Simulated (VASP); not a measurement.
# GaAs (gw) (Imm2) in VASP: single point with PBEsol

Aim: the single point of GaAs (gw) with PBEsol.

All numbers are computed with VASP 6.6.1; they aren't measurements. Logs are shortened: lines on timing, memory, paths and dates and some standing lists are left out, and cuts for length are marked.

## Step 1: The cell of the first run

The structure is orthorhombic, space group Imm2 (No. 44). The conventional cell has a = 3.980 Å, b = 4.042 Å, c = 5.716 Å, α = 90.00°, β = 90.00°, γ = 90.00°. Ga (site symmetry mm2) has 4 As at 2.46 to 2.47 Å within 3.2 Å. Within 3.2 Å of As (site symmetry mm2) lie 4 Ga at 2.46 to 2.47 Å.

## Step 2: Single point, PBEsol

Input file INCAR:

```
  PREC = Accurate
  ENCUT = 500
  EDIFF = 1E-6
  ISMEAR = 0
  SIGMA = 0.01
  LREAL = False
  LASPH = True
  NELM = 120
  ALGO = Normal
  ISIF = 2
  LWAVE = False
  LCHARG = False
  GGA = PS
  NBANDS = 16
  GGA_COMPAT = False
```

Input file KPOINTS:

```
regular mesh
0
Gamma
  4 4 4
```

Input file POSCAR:

```
GaAs
1.0
   -0.0216200431      2.8361934569      2.8578135000
    2.8361934569     -0.0216200431      2.8578135000
    2.8145734138      2.8145734138      0.0000000000
Ga As
1 1
Direct
   -0.0010122795     -0.0010122795      0.0010122795
    0.2510122795      0.2510122795      0.2489877205
```

Potentials or basis: VASP PAW PBE potentials, release 64 (Ga_d, As).

On the command line:

```bash
cat potpaw_PBE.64/Ga_d/POTCAR potpaw_PBE.64/As/POTCAR > POTCAR
mpirun -np 1 vasp_std > vasp.out
```

OUTCAR:

```text
PREC = Accurate
   ENCUT = 500
   EDIFF = 1E-6
   ISMEAR = 0
   LREAL = False
   LASPH = True
   NELM = 120
   ISIF = 2
   GGA = PS

 ion  position               nearest neighbor table
   1  0.999  0.999  0.001-   2 2.46   2 2.46   2 2.47   2 2.47
   2  0.251  0.251  0.249-   1 2.46   1 2.46   1 2.47   1 2.47

  LATTYP: Found a body centered orthorhombic cell.
 ALAT       =     3.9804078941
 B/A-ratio  =     1.0153629271
 C/A-ratio  =     1.4359400222

  Lattice vectors:

 A1 = (   0.0216200431,  -2.8361934569,  -2.8578135000)
 A2 = (  -0.0216200431,   2.8361934569,  -2.8578135000)
 A3 = (   2.8361934569,  -0.0216200431,   2.8578135000)

Analysis of symmetry for initial positions (statically):
=====================================================================
 Subroutine PRICEL returns:
 Original cell was already a primitive cell.

 Routine SETGRP: Setting up the symmetry group for a
 body centered orthorhombic supercell.

 Subroutine GETGRP returns: Found  4 space group operations
 (whereof  4 operations were pure point group operations)
 out of a pool of  8 trial point group operations.

The static configuration has the point symmetry C_2v.

Analysis of symmetry for dynamics (positions and initial velocities):
=====================================================================
 Subroutine PRICEL returns:
 Original cell was already a primitive cell.

 Routine SETGRP: Setting up the symmetry group for a
 body centered orthorhombic supercell.

 Subroutine GETGRP returns: Found  4 space group operations
 (whereof  4 operations were pure point group operations)
 out of a pool of  8 trial point group operations.

The dynamic configuration has the point symmetry C_2v.

 Subroutine INISYM returns: Found  4 space group operations
 (whereof  4 operations are pure point group operations),
 and found     1 'primitive' translations

----------------------------------------------------------------------------------------

                                     Primitive cell

  volume of cell :      45.9738

  direct lattice vectors                    reciprocal lattice vectors
    -0.021620043  2.836193457  2.857813500    -0.174958933  0.174958933  0.174958933
     2.836193457 -0.021620043  2.857813500     0.174958933 -0.174958933  0.174958933
     2.814573414  2.814573414  0.000000000     0.177646814  0.177646814 -0.174958933

  length of vectors
     4.026358001  4.026358001  3.980407894     0.303037761  0.303037761  0.306149325

  position of ions in fractional coordinates (direct lattice)
     0.998987720  0.998987720  0.001012280
     0.251012280  0.251012280  0.248987720

  ion indices of the primitive-cell ions
   primitive index   ion index
                 1           1
                 2           2

----------------------------------------------------------------------------------------

 KPOINTS: regular mesh

Automatic generation of k-mesh.
 Grid dimensions read from file:
 generate k-points for:    4    4    4

 Generating k-lattice:

  Cartesian coordinates                     Fractional coordinates (reciprocal lattice)
    -0.043739733  0.043739733  0.043739733     0.250000000  0.000000000  0.000000000
     0.043739733 -0.043739733  0.043739733     0.000000000  0.250000000  0.000000000
     0.044411704  0.044411704 -0.043739733     0.000000000  0.000000000  0.250000000

  Length of vectors
     0.075759440  0.075759440  0.076537331

  Shift w.r.t. Gamma in fractional coordinates (k-lattice)
     0.000000000  0.000000000  0.000000000

 Subroutine IBZKPT returns following result:
 ===========================================

 Found     18 irreducible k-points:

 Following reciprocal coordinates:
            Coordinates               Weight
  0.000000  0.000000  0.000000      1.000000
  0.250000  0.000000  0.000000      4.000000
  0.500000  0.000000  0.000000      2.000000
  0.250000  0.250000  0.000000      2.000000
  0.500000  0.250000  0.000000      4.000000
 -0.250000  0.250000  0.000000      2.000000
[... 10 lines left out ...]
  0.250000  0.250000  0.500000      2.000000
 -0.250000  0.250000  0.500000      2.000000
   k-points           NKPTS =     18   k-points in BZ     NKDIM =     18   number of bands    NBANDS=     16
   number of dos      NEDOS =    301   number of ions     NIONS =      2
   total plane-waves  NPLWV =  27000
   dimension x,y,z NGX =    30 NGY =   30 NGZ =   30
   dimension x,y,z NGXF=    60 NGYF=   60 NGZF=   60
   ions per type =               1   1
   NGX,Y,Z   is equivalent  to a cutoff of  12.39, 12.39, 12.53 a.u.
   NGXF,Y,Z  is equivalent  to a cutoff of  24.77, 24.77, 25.06 a.u.
 SYSTEM =  unknown system
   PREC   = accura    normal or accurate (medium, high low for compatibility)
   ISTART =      0    job   : 0-new  1-cont  2-samecut
   ICHARG =      2    charge: 1-file 2-atom 10-const
   ISPIN  =      1    spin polarized calculation?
   LNONCOLLINEAR =      F non collinear calculations
   LSORBIT =      F    spin-orbit coupling
   LASPH  =      T    aspherical Exc in radial PAW
   ENCUT  =  500.0 eV  36.75 Ry    6.06 a.u.   7.34  7.34  7.26*2*pi/ulx,y,z
   NELM   =    120;   NELMIN=  2; NELMDL= -5     # of ELM steps
   EDIFF  = 0.1E-05   stopping-criterion for ELM
   LREAL  =      F    real-space projection
   EDIFFG = 0.1E-04   stopping-criterion for IOM
   NSW    =      0    number of steps for IOM
   IBRION =     -1    ionic relax: 0-MD 1-quasi-New 2-CG
   NFREE  =      0    steps in history (QN), initial steepest desc. (CG)
   ISIF   =      2    stress and relaxation
   ISYM   =      2    0-nonsym 1-usesym 2-fastsym
   POTIM  = 0.5000    time-step for ionic-motion
   TEBEG  =    0.0;   TEEND  =   0.0 temperature during run
   PSTRESS=    0.0 pullay stress
   NELECT =      18.0000    total number of electrons
   NUPDOWN=      -1.0000    fix difference up-down
   EMIN   =  10.00;   EMAX   =-10.00  energy-range for DOS
   EFERMI =   0.00;   METHOD = LEGACY
   ISMEAR =     0;   SIGMA  =   0.01  broadening in eV -4-tet -1-fermi 0-gaus
   EFERMI_NEDOS =   21; number of points for ismear=-14 and -15
   IALGO  =     38    algorithm
   IMIX   =      4    mixing-type and parameters
     AMIX     =   0.40;   BMIX     =  1.00
     AMIX_MAG =   1.60;   BMIX_MAG =  1.00
  volume/ion in A,a.u.               =      22.99       155.12
  Fermi-wavevector in a.u.,A,eV,Ry     =   1.197647  2.263225 19.515635  1.434359
  Thomas-Fermi vector in A             =   2.333557
   LORBIT       =      0    0 simple, 1 ext, 2 COOP (PROOUT), +10 PAW based schemes
   GGA     = PS    functional components
   LHFCALC =     F    Hartree Fock is set to
   AEXX    =    0.0000 exact exchange contribution
   IVDW    =     0    specifies the selected vdW correction
   LEPSILON=     F    determine dielectric tensor
   LRPA    =     F    only Hartree local field effects (RPA)
 non-spin polarized calculation
 Gauss-broadening in eV      SIGMA  =   0.01
  energy-cutoff  :      500.00
  volume of cell :       45.97
 maximum number of plane-waves:      1211
 NGX is ok and might be reduce to    30
   NGX = 15   NGY = 15   NGZ = 15

 number of electron      17.9999989 magnetization

 Free energy of the ion-electron system (eV)
  ---------------------------------------------------
  ext. energy  EPLUGINS =         0.00000000
  ---------------------------------------------------
  free energy    TOTEN  =        -8.90338906 eV

  energy without entropy =       -8.90338906  energy(sigma->0) =       -8.90338906

 E-fermi :   3.8117     XC(G=0):  -9.6714

 val. band max:        3.7694990912   @ k =   0.0000   0.0000   0.0000
 cond. band min:       4.0020871976   @ k =   0.0000   0.0000   0.0000
 fundamental gap:      0.2325881064
 Fermi energy:         3.8117242267

 k-point     1 :       0.0000    0.0000    0.0000
  band No.  band energies     occupation
      1     -11.1113      2.00000
      2     -11.1095      2.00000
      3     -11.1091      2.00000
      4     -11.0363      2.00000
      5     -11.0351      2.00000
      6      -8.9370      2.00000
[... 8 lines left out ...]
     15      13.6527      0.00000
     16      13.8046      0.00000

 k-point     2 :       0.2500    0.0000    0.0000
  band No.  band energies     occupation
      1     -11.1483      2.00000
      2     -11.1001      2.00000
      3     -11.0988      2.00000
      4     -11.0359      2.00000
      5     -11.0350      2.00000
      6      -8.2674      2.00000
[... 8 lines left out ...]
     15      12.5452      0.00000
     16      12.7085      0.00000

 k-point     3 :       0.5000    0.0000    0.0000
  band No.  band energies     occupation
      1     -11.1814      2.00000
      2     -11.0923      2.00000
      3     -11.0913      2.00000
      4     -11.0326      2.00000
      5     -11.0321      2.00000
      6      -7.2348      2.00000
[... 8 lines left out ...]
     15      15.2658      0.00000
     16      15.4491      0.00000

 k-point     4 :       0.2500    0.2500    0.0000
  band No.  band energies     occupation
      1     -11.1692      2.00000
      2     -11.0870      2.00000
      3     -11.0864      2.00000
      4     -11.0456      2.00000
      5     -11.0304      2.00000
      6      -8.0338      2.00000
[... 8 lines left out ...]
     15      14.7871      0.00000
     16      14.7893      0.00000
[... 210 lines left out ...]
 k-point    16 :       0.5000   -0.0000    0.5000
  band No.  band energies     occupation
      1     -11.2137      2.00000
      2     -11.0639      2.00000
      3     -11.0638      2.00000
      4     -11.0603      2.00000
      5     -11.0229      2.00000
      6      -6.4677      2.00000
[... 8 lines left out ...]
     15      16.6157      0.00000
     16      16.8407      0.00000

 k-point    17 :       0.2500    0.2500    0.5000
  band No.  band energies     occupation
      1     -11.1821      2.00000
      2     -11.0889      2.00000
      3     -11.0852      2.00000
      4     -11.0389      2.00000
      5     -11.0334      2.00000
      6      -7.2942      2.00000
[... 8 lines left out ...]
     15      14.0783      0.00000
     16      16.1753      0.00000

 k-point    18 :      -0.2500    0.2500    0.5000
  band No.  band energies     occupation
      1     -11.2012      2.00000
      2     -11.0810      2.00000
      3     -11.0683      2.00000
      4     -11.0470      2.00000
      5     -11.0307      2.00000
      6      -6.4136      2.00000
[... 8 lines left out ...]
     15      15.7700      0.00000
     16      16.8735      0.00000

------------------------ aborting loop because EDIFF is reached ----------------------------------------

  FORCE on cell =-STRESS in cart. coord.  units (eV):
  Direction    XX          YY          ZZ          XY          YZ          ZX
  --------------------------------------------------------------------------------------
  -------------------------------------------------------------------------------------
  Total       -0.1262937     -0.1262937     -0.2702976      0.2219698      0.0000000      0.0000000
  in kB       -4.4013094     -4.4013094     -9.4198148      7.7356023      0.0000000      0.0000000
  external PRESSURE =      -6.0741446 kB  Pullay stress =       0.0000000 kB

 VOLUME and BASIS-vectors are now :
 -----------------------------------------------------------------------------
  energy-cutoff  :      500.00
  volume of cell :       45.97
      direct lattice vectors                 reciprocal lattice vectors
    -0.021620043  2.836193457  2.857813500    -0.174958933  0.174958933  0.174958933
     2.836193457 -0.021620043  2.857813500     0.174958933 -0.174958933  0.174958933
     2.814573414  2.814573414  0.000000000     0.177646814  0.177646814 -0.174958933

 POSITION                                       TOTAL-FORCE (eV/Angst)
 -----------------------------------------------------------------------------------
      2.81457      2.81457      5.70984         0.000000      0.000000      0.009586
      1.40729      1.40729      1.43469         0.000000      0.000000     -0.009586
 -----------------------------------------------------------------------------------
    total drift:                                0.000001      0.000001     -0.000249

  FREE ENERGIE OF THE ION-ELECTRON SYSTEM (eV)
  ---------------------------------------------------
  free  energy   TOTEN  =        -8.9033890604 eV

  energy  without entropy=       -8.9033890604  energy(sigma->0) =       -8.90338906
```

Wall time 21 s (1 thread of Intel Xeon 8259CL, shared host); peak memory 0.17 GiB.

What came out:

* Free energy: -8.9034 eV
* Pressure: -0.6 GPa
* Largest force: 0.010 eV/Å
* Band gap on the k mesh: 0.23 eV, direct

Forces on the atoms (eV/Å):
```
Ga   0.000  0.000  0.010
As   0.000  0.000 -0.010
```

Levels at points of the mesh, in eV from the valence-band top:
```csv
k point,band 7,band 8,band 9,band 10,band 11,band 12
"(0.00, 0.00, 0.00)",-0.12,-0.11,0.00,0.23,3.49,3.59
"(0.50, 0.00, 0.00)",-6.70,-1.22,-1.11,0.85,4.46,4.55
"(0.50, 0.50, 0.00)",-6.90,-2.78,-2.60,1.25,1.58,9.86
"(0.00, 0.00, 0.50)",-6.67,-1.25,-1.23,0.71,4.43,4.44
"(0.50, 0.00, 0.50)",-6.86,-2.74,-2.74,1.26,1.46,9.86
```

Caveat: the k points lie up to 0.48 Å⁻¹ apart; the PAW data sets were made with another functional, which shifts forces and pressure a little. A k mesh can miss the band edges.
